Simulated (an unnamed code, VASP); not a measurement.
# One calculation of TiO2, two programs

```
Ti O
1.0
     4.60755    0.00000    0.00000
     0.00000    4.60755    0.00000
     0.00000    0.00000    2.95458
Ti O
2 4
Cartesian
  0.0000 0.0000 0.0000
  2.3038 2.3038 1.4773
  1.4025 1.4025 0.0000
  0.9013 3.7063 1.4773
  3.2050 3.2050 0.0000
  3.7063 0.9013 1.4773
```

Alike in both runs: functional PBE; dispersion D3(BJ); k mesh 4 × 4 × 6; no spin polarisation.

The unnamed code relaxed the structure, and its values are those at the end. VASP's run is a single point on that final structure, the one shown.

|  | VASP | unnamed code |
| --- | --- | --- |
| version | VASP 6.6.1 | unnamed code |
| potentials or method | VASP PAW PBE potentials, release 64 (Ti_sv, O), cutoff 520 eV | plane waves, PAW |
| occupations | gaussian, width 0.01 eV | fixed |
| valence electrons in the cell | 48 | 48 |

The unnamed code gave:

```
pressure (GPa)                     : 0.0
rms of the force components (eV/Å) : 0.001
```

Q: What did VASP give for the same quantities?

A: Pressure (GPa): 0.7; rms of the force components (eV/Å): 0.014.

How long it took:

|  | unnamed code | VASP |
| --- | --- | --- |
| wall time | 8.1 s | not given |
| run on | 1 thread | 1 core |
| processor | Arm Neoverse V2 | Intel Xeon Platinum 8259CL (Skylake/Cascade Lake) |
| launch command | not recorded | `mpirun -np 1 vasp_std > vasp.out` |

Each run was timed once on a shared host, so it is rough. The unnamed code's time covers its whole relaxation, of 5 steps. The unnamed code was a development build. These times show the scale of the cost.
